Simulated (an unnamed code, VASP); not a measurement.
# SiW3 in VASP and in the unnamed code

```
CELL_PARAMETERS angstrom
-2.60617 2.60617 2.60617
2.60617 -2.60617 2.60617
2.60617 2.60617 -2.60617
ATOMIC_POSITIONS crystal
Si 0.00000 0.00000 0.00000
W 0.50000 0.50000 0.00000
W 0.50000 0.00000 0.50000
W 0.00000 0.50000 0.50000
```

Alike in both runs: task single point; functional PBE; k mesh 7 × 7 × 7; no spin polarisation.

```csv
,VASP,unnamed code
version,VASP 6.6.1,unnamed code
potentials or method,"VASP PAW PBE potentials, release 64 (Si, W_sv), cutoff 500 eV","plane waves, PAW"
occupations,"fermi-dirac, width 0.1 eV",fermi-dirac
valence electrons in the cell,46,46
```

VASP gave:

```
pressure (GPa) : -0.3
```

**Question.** Which values does the unnamed code return?

**Answer.** Pressure (GPa): -0.7.

Spin-orbit coupling is off throughout.
